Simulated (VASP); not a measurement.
# Ir (Im-3m) in VASP: a series of runs

Runs on Ir. Level: PBE. Tasks: electric field gradients.

Everything below comes from runs of VASP 6.6.1. Logs are shortened: lines on timing, memory, paths and dates and some standing lists are left out, and cuts for length are marked.

## (1) The cell of the first run

Symmetry: Im-3m, No. 229, cubic system. The conventional cell has a = 3.142 Å, b = 3.142 Å, c = 3.142 Å, α = 90.00°, β = 90.00°, γ = 90.00°. Within 3.6 Å of Ir (site symmetry m-3m) lie 14 Ir at 2.72 to 3.14 Å.

This isn't the form of Ir at room conditions, which is fcc.

## (2) Electric field gradients, PBE (15.51 Å³/atom)

Input file INCAR:

```
SYSTEM = Ir
PREC = Accurate ; ENCUT = 520
EDIFF = 1E-8 ; ISMEAR = -1
SIGMA = 0.08 ; LREAL = .False.
LASPH = .True. ; NELM = 80
ALGO = Normal ; ISIF = 2
LWAVE = .False. ; LCHARG = .False.
GGA = PE ; LEFG = .True.
NBANDS = 10
```

Input file KPOINTS:

```
Automatic mesh
0
Gamma
  19 19 19
  0 0 0
```

Input file POSCAR:

```
Ir
1.0
   -1.5709296866      1.5709296866      1.5709296866
    1.5709296866     -1.5709296866      1.5709296866
    1.5709296866      1.5709296866     -1.5709296866
Ir
1
Direct
    0.0000000000      0.0000000000      0.0000000000
```

Potentials or basis: VASP PAW PBE potentials, release 64 (Ir).

Launch:

```sh
> cat potpaw_PBE.64/Ir/POTCAR > POTCAR
> mpirun -np 1 vasp_std > vasp.out
```

OUTCAR:

```text
SYSTEM = Ir
   PREC = Accurate
   ENCUT = 520
   EDIFF = 1E-8
   ISMEAR = -1
   LREAL = .False.
   LASPH = .True.
   NELM = 80
   ISIF = 2
   GGA = PE

 ion  position               nearest neighbor table
   1  0.000  0.000  0.000-

  LATTYP: Found a body centered cubic cell.
 ALAT       =     3.1418593732

  Lattice vectors:

 A1 = (  -1.5709296866,   1.5709296866,   1.5709296866)
 A2 = (   1.5709296866,  -1.5709296866,   1.5709296866)
 A3 = (   1.5709296866,   1.5709296866,  -1.5709296866)

Analysis of symmetry for initial positions (statically):
=====================================================================
 Subroutine PRICEL returns:
 Original cell was already a primitive cell.

 Routine SETGRP: Setting up the symmetry group for a
 body centered cubic supercell.

 Subroutine GETGRP returns: Found 48 space group operations
 (whereof 48 operations were pure point group operations)
 out of a pool of 48 trial point group operations.

The static configuration has the point symmetry O_h .

Analysis of symmetry for dynamics (positions and initial velocities):
=====================================================================
 Subroutine PRICEL returns:
 Original cell was already a primitive cell.

 Routine SETGRP: Setting up the symmetry group for a
 body centered cubic supercell.

 Subroutine GETGRP returns: Found 48 space group operations
 (whereof 48 operations were pure point group operations)
 out of a pool of 48 trial point group operations.

The dynamic configuration has the point symmetry O_h .

 Subroutine INISYM returns: Found 48 space group operations
 (whereof 48 operations are pure point group operations),
 and found     1 'primitive' translations

----------------------------------------------------------------------------------------

                                     Primitive cell

  volume of cell :      15.5071

  direct lattice vectors                    reciprocal lattice vectors
    -1.570929687  1.570929687  1.570929687     0.000000000  0.318282864  0.318282864
     1.570929687 -1.570929687  1.570929687     0.318282864  0.000000000  0.318282864
     1.570929687  1.570929687 -1.570929687     0.318282864  0.318282864  0.000000000

  length of vectors
     2.720930032  2.720930032  2.720930032     0.450119943  0.450119943  0.450119943

  position of ions in fractional coordinates (direct lattice)
     0.000000000  0.000000000  0.000000000

  ion indices of the primitive-cell ions
   primitive index   ion index
                 1           1

----------------------------------------------------------------------------------------

 KPOINTS: Automatic mesh

Automatic generation of k-mesh.
 Grid dimensions read from file:
 generate k-points for:   19   19   19

 Generating k-lattice:

  Cartesian coordinates                     Fractional coordinates (reciprocal lattice)
     0.000000000  0.016751730  0.016751730     0.052631579  0.000000000  0.000000000
     0.016751730  0.000000000  0.016751730     0.000000000  0.052631579  0.000000000
     0.016751730  0.016751730  0.000000000     0.000000000  0.000000000  0.052631579

  Length of vectors
     0.023690523  0.023690523  0.023690523

  Shift w.r.t. Gamma in fractional coordinates (k-lattice)
     0.000000000  0.000000000  0.000000000

 Subroutine IBZKPT returns following result:
 ===========================================

 Found    220 irreducible k-points:

 Following reciprocal coordinates:
            Coordinates               Weight
  0.000000  0.000000  0.000000      1.000000
  0.052632  0.000000  0.000000     12.000000
  0.105263  0.000000  0.000000     12.000000
  0.157895  0.000000  0.000000     12.000000
  0.210526  0.000000  0.000000     12.000000
  0.263158  0.000000  0.000000     12.000000
[... 16 lines left out ...]
  0.263158  0.105263  0.000000     48.000000
  0.315789  0.105263  0.000000     48.000000
 [... further k-points ...]
   k-points           NKPTS =    220   k-points in BZ     NKDIM =    220   number of bands    NBANDS=     10
   number of dos      NEDOS =    301   number of ions     NIONS =      1
   total plane-waves  NPLWV =   8000
   dimension x,y,z NGX =    20 NGY =   20 NGZ =   20
   dimension x,y,z NGXF=    40 NGYF=   40 NGZF=   40
   ions per type =               1
   NGX,Y,Z   is equivalent  to a cutoff of  12.22, 12.22, 12.22 a.u.
   NGXF,Y,Z  is equivalent  to a cutoff of  24.44, 24.44, 24.44 a.u.
 SYSTEM =  Ir
   PREC   = accura    normal or accurate (medium, high low for compatibility)
   ISTART =      0    job   : 0-new  1-cont  2-samecut
   ICHARG =      2    charge: 1-file 2-atom 10-const
   ISPIN  =      1    spin polarized calculation?
   LNONCOLLINEAR =      F non collinear calculations
   LSORBIT =      F    spin-orbit coupling
   LASPH  =      T    aspherical Exc in radial PAW
   ENCUT  =  520.0 eV  38.22 Ry    6.18 a.u.   5.06  5.06  5.06*2*pi/ulx,y,z
   NELM   =     80;   NELMIN=  2; NELMDL= -5     # of ELM steps
   EDIFF  = 0.1E-07   stopping-criterion for ELM
   LREAL  =      F    real-space projection
   EDIFFG = 0.1E-06   stopping-criterion for IOM
   NSW    =      0    number of steps for IOM
   IBRION =     -1    ionic relax: 0-MD 1-quasi-New 2-CG
   NFREE  =      0    steps in history (QN), initial steepest desc. (CG)
   ISIF   =      2    stress and relaxation
   ISYM   =      2    0-nonsym 1-usesym 2-fastsym
   POTIM  = 0.5000    time-step for ionic-motion
   TEBEG  =    0.0;   TEEND  =   0.0 temperature during run
   PSTRESS=    0.0 pullay stress
   NELECT =       9.0000    total number of electrons
   NUPDOWN=      -1.0000    fix difference up-down
   EMIN   =  10.00;   EMAX   =-10.00  energy-range for DOS
   EFERMI =   0.00;   METHOD = LEGACY
   ISMEAR =    -1;   SIGMA  =   0.08  broadening in eV -4-tet -1-fermi 0-gaus
   EFERMI_NEDOS =   21; number of points for ismear=-14 and -15
   IALGO  =     38    algorithm
   IMIX   =      4    mixing-type and parameters
     AMIX     =   0.40;   BMIX     =  1.00
     AMIX_MAG =   1.60;   BMIX_MAG =  1.00
  volume/ion in A,a.u.               =      15.51       104.65
  Fermi-wavevector in a.u.,A,eV,Ry     =   1.365565  2.580543 25.371692  1.864767
  Thomas-Fermi vector in A             =   2.491782
   LORBIT       =      0    0 simple, 1 ext, 2 COOP (PROOUT), +10 PAW based schemes
   GGA     = PE    functional components
   LHFCALC =     F    Hartree Fock is set to
   AEXX    =    0.0000 exact exchange contribution
   IVDW    =     0    specifies the selected vdW correction
   LEPSILON=     F    determine dielectric tensor
   LRPA    =     F    only Hartree local field effects (RPA)
 non-spin polarized calculation
  energy-cutoff  :      520.00
  volume of cell :       15.51
 maximum number of plane-waves:       432
   NGX = 11   NGY = 11   NGZ = 11

 number of electron       9.0000000 magnetization

 Free energy of the ion-electron system (eV)
  ---------------------------------------------------
  ext. energy  EPLUGINS =         0.00000000
  ---------------------------------------------------
  free energy    TOTEN  =        -8.23177154 eV

  energy without entropy =       -8.17754891  energy(sigma->0) =       -8.20466023

 E-fermi :   8.6607     XC(G=0): -13.4284

 val. band max:        8.6571802733   @ k =  -0.1579   0.2632   0.0526
 cond. band min:       8.6612744005   @ k =   0.2632   0.2105   0.0526
 fundamental gap:      0.0040941272
 Fermi energy:         8.6606952255

 k-point     1 :       0.0000    0.0000    0.0000
  band No.  band energies     occupation
      1      -1.2626      2.00000
      2       5.4244      2.00000
      3       5.4244      2.00000
      4       5.4244      2.00000
      5       8.2003      1.99368
      6       8.2003      1.99368
      7      25.5850      0.00000
      8      25.5850      0.00000
      9      25.5850      0.00000
     10      35.7031      0.00000

 k-point     2 :       0.0526    0.0000    0.0000
  band No.  band energies     occupation
      1      -1.1436      2.00000
      2       5.3716      2.00000
      3       5.4222      2.00000
      4       5.5267      2.00000
      5       8.1280      1.99744
      6       8.2039      1.99340
      7      25.6513      0.00000
      8      25.7231      0.00000
      9      25.7675      0.00000
     10      34.2863      0.00000
[... 274 lines left out ...]
 k-point    24 :       0.3158    0.1053    0.0000
  band No.  band energies     occupation
      1       2.1339      2.00000
      2       4.0764      2.00000
      3       5.9272      2.00000
      4       7.8807      1.99988
      5       8.6559      1.02994
      6      10.2206      0.00000
      7      18.9677      0.00000
      8      22.8050      0.00000
      9      25.6892      0.00000
     10      31.2335      0.00000

 [... further k-points ...]

------------------------ aborting loop because EDIFF is reached ----------------------------------------

  FORCE on cell =-STRESS in cart. coord.  units (eV):
  Direction    XX          YY          ZZ          XY          YZ          ZX
  --------------------------------------------------------------------------------------
  -------------------------------------------------------------------------------------
  Total       -0.7781773     -0.7781773     -0.7781773      0.0000000      0.0000000     -0.0000000
  in kB      -80.4005255    -80.4005255    -80.4005255      0.0000000      0.0000000     -0.0000000
  external PRESSURE =     -80.4005255 kB  Pullay stress =       0.0000000 kB

 VOLUME and BASIS-vectors are now :
 -----------------------------------------------------------------------------
  energy-cutoff  :      520.00
  volume of cell :       15.51
      direct lattice vectors                 reciprocal lattice vectors
    -1.570929687  1.570929687  1.570929687     0.000000000  0.318282864  0.318282864
     1.570929687 -1.570929687  1.570929687     0.318282864  0.000000000  0.318282864
     1.570929687  1.570929687 -1.570929687     0.318282864  0.318282864  0.000000000

 POSITION                                       TOTAL-FORCE (eV/Angst)
 -----------------------------------------------------------------------------------
      0.00000      0.00000      0.00000         0.000000     -0.000000     -0.000000
 -----------------------------------------------------------------------------------
    total drift:                                0.000000      0.000000      0.000000

  FREE ENERGIE OF THE ION-ELECTRON SYSTEM (eV)
  ---------------------------------------------------
  free  energy   TOTEN  =        -8.2317715434 eV

  energy  without entropy=       -8.1775489088  energy(sigma->0) =       -8.20466023

 Electric field gradients (V/A^2)
---------------------------------------------------------------------
 ion       V_xx      V_yy      V_zz      V_xy      V_xz      V_yz
---------------------------------------------------------------------
   1      -0.000    -0.000    -0.000     0.000     0.000     0.000
---------------------------------------------------------------------

 Electric field gradients after diagonalization (V/A^2)
 (convention: |V_zz| > |V_xx| > |V_yy|)
----------------------------------------------------------------------
 ion       V_xx      V_yy      V_zz     asymmetry (V_yy - V_xx)/ V_zz
----------------------------------------------------------------------
   1      -0.000    -0.000     0.000       0.000
----------------------------------------------------------------------

           NMR quadrupolar parameters

 Cq : quadrupolar parameter    Cq=e*Q*V_zz/h
 eta: asymmetry parameters     (V_yy - V_xx)/ V_zz
 Q  : nuclear electric quadrupole moment in mb (millibarn)
----------------------------------------------------------------------
 ion       Cq(MHz)       eta       Q (mb)
----------------------------------------------------------------------
   1       0.000       0.000       1.000
----------------------------------------------------------------------
```

Wall time 38 s (1 thread of Intel Xeon 8259CL, shared host); peak memory 0.16 GiB.

What came out:

```
Free energy                             : -8.2318 eV
Pressure                                : -8.0 GPa
Band gap on the k mesh                  : zero (an odd number of electrons rules out a gap without spin polarisation)
Largest electric field gradient by atom : zero within the noise of the run
```

Caveat: the cell stands under tension; spin-orbit coupling is left out, which moves the levels of the heavy elements.

## (3) Electric field gradients, PBE (15.96 Å³/atom)

This run uses another cell than the first one, of 15.96 Å³/atom.

Input file INCAR:

```
PREC     = Accurate       # precision mode
ENCUT    = 520            # plane-wave cutoff, eV
EDIFF    = 1E-8           # SCF threshold, eV
ISMEAR   = -1             # smearing method
SIGMA    = 0.08           # smearing width, eV
LREAL    = F              # projectors in reciprocal space
LASPH    = T              # aspherical terms in the spheres
NELM     = 60             # most SCF steps
ALGO     = Normal         # electronic algorithm
ISIF     = 2              # what is computed and relaxed
LWAVE    = F              # write WAVECAR
LCHARG   = F              # write CHGCAR
GGA      = PE             # functional
LEFG     = T            
NBANDS   = 10             # bands
```

Input file KPOINTS:

```
regular mesh
0
Gamma
  19 19 19
```

Input file POSCAR:

```
Ir
1.0
   -1.5860357064      1.5860357064      1.5860357064
    1.5860357064     -1.5860357064      1.5860357064
    1.5860357064      1.5860357064     -1.5860357064
Ir
1
Direct
    0.0000000000      0.0000000000      0.0000000000
```

Potentials or basis: VASP PAW PBE potentials, release 64 (Ir).

Launch:

```sh
> cat potpaw_PBE.64/Ir/POTCAR > POTCAR
> mpirun -np 1 vasp_std > vasp.out
```

OUTCAR:

```text
PREC = Accurate
   ENCUT = 520
   EDIFF = 1E-8
   ISMEAR = -1
   LREAL = F
   LASPH = T
   NELM = 60
   ISIF = 2
   GGA = PE

 ion  position               nearest neighbor table
   1  0.000  0.000  0.000-

  LATTYP: Found a body centered cubic cell.
 ALAT       =     3.1720714128

  Lattice vectors:

 A1 = (  -1.5860357064,   1.5860357064,   1.5860357064)
 A2 = (   1.5860357064,  -1.5860357064,   1.5860357064)
[... 517 lines left out ...]
    total drift:                                0.000000     -0.000000      0.000000

  FREE ENERGIE OF THE ION-ELECTRON SYSTEM (eV)
  ---------------------------------------------------
  free  energy   TOTEN  =        -8.1990701266 eV

  energy  without entropy=       -8.1429510878  energy(sigma->0) =       -8.17101061

 Electric field gradients (V/A^2)
---------------------------------------------------------------------
 ion       V_xx      V_yy      V_zz      V_xy      V_xz      V_yz
---------------------------------------------------------------------
   1       0.000    -0.000     0.000     0.000     0.000     0.000
---------------------------------------------------------------------

 Electric field gradients after diagonalization (V/A^2)
 (convention: |V_zz| > |V_xx| > |V_yy|)
----------------------------------------------------------------------
 ion       V_xx      V_yy      V_zz     asymmetry (V_yy - V_xx)/ V_zz
----------------------------------------------------------------------
   1      -0.000    -0.000     0.000       0.003
----------------------------------------------------------------------

           NMR quadrupolar parameters

 Cq : quadrupolar parameter    Cq=e*Q*V_zz/h
 eta: asymmetry parameters     (V_yy - V_xx)/ V_zz
 Q  : nuclear electric quadrupole moment in mb (millibarn)
----------------------------------------------------------------------
 ion       Cq(MHz)       eta       Q (mb)
----------------------------------------------------------------------
   1       0.000       0.003       1.000
----------------------------------------------------------------------
```

OSZICAR:

```text
N       E                     dE             d eps       ncg     rms          rms(c)
DAV:   1     0.469030680177E+02    0.46903E+02   -0.42566E+03  4440   0.800E+02
DAV:   2    -0.774302824426E+01   -0.54646E+02   -0.52160E+02  4486   0.190E+02
DAV:   3    -0.868222717393E+01   -0.93920E+00   -0.93061E+00  5104   0.304E+01
DAV:   4    -0.869108318011E+01   -0.88560E-02   -0.88536E-02  4988   0.277E+00
DAV:   5    -0.869126800880E+01   -0.18483E-03   -0.18482E-03  5084   0.391E-01    0.116E+01
DAV:   6    -0.826305315891E+01    0.42821E+00   -0.90426E-01  4920   0.111E+01    0.502E+00
DAV:   7    -0.820349407812E+01    0.59559E-01   -0.22146E-01  5068   0.495E+00    0.178E+00
DAV:   8    -0.819972588105E+01    0.37682E-02   -0.83975E-03  4848   0.127E+00    0.678E-01
DAV:   9    -0.819906234559E+01    0.66354E-03   -0.52916E-04  4890   0.337E-01    0.163E-02
DAV:  10    -0.819906946521E+01   -0.71196E-05   -0.50128E-06  5222   0.192E-02    0.369E-03
DAV:  11    -0.819907021877E+01   -0.75356E-06   -0.32565E-07  4994   0.629E-03    0.198E-04
DAV:  12    -0.819907016508E+01    0.53694E-07   -0.42063E-09  3480   0.601E-04    0.251E-04
DAV:  13    -0.819907012506E+01    0.40020E-07   -0.81909E-10  2602   0.242E-04    0.405E-05
DAV:  14    -0.819907012656E+01   -0.15044E-08   -0.53060E-11  2496   0.665E-05
   1 F= -.81990701E+01 E0= -.81710106E+01  d E =-.561190E-01
```

stdout:

```text
POSCAR found type information on POSCAR Ir
 POSCAR found :  1 types and       1 ions
 scaLAPACK will be used
 LDA part: xc-table for (Slater+PW92), standard interpolation
 POSCAR, INCAR and KPOINTS ok, starting setup
 FFT: planning ... GRIDC
 FFT: planning ... GRID_SOFT
 FFT: planning ... GRID
 WAVECAR not read
 entering main loop
ion   1
```

It took 44 s on 1 thread of Intel Xeon 8259CL, shared host; peak memory 0.15 GiB.

Results:

```yaml
Free_energy: -8.1991 eV
Pressure: -15.1 GPa
Band_gap_on_the_k_mesh: zero (an odd number of electrons rules out a gap without spin polarisation)
Largest_electric_field_gradient_by_atom: zero within the noise of the run
```

Levels at points of the mesh, in eV from the Fermi level:
```tsv
k point	band 1	band 2	band 3	band 4	band 5	band 6	band 7	band 8
(0.00, 0.00, 0.00)	-9.64	-3.10	-3.10	-3.10	-0.43	-0.43	16.90	16.90
```

Caveat: the cell stands under tension; spin-orbit coupling is left out, which moves the levels of the heavy elements.
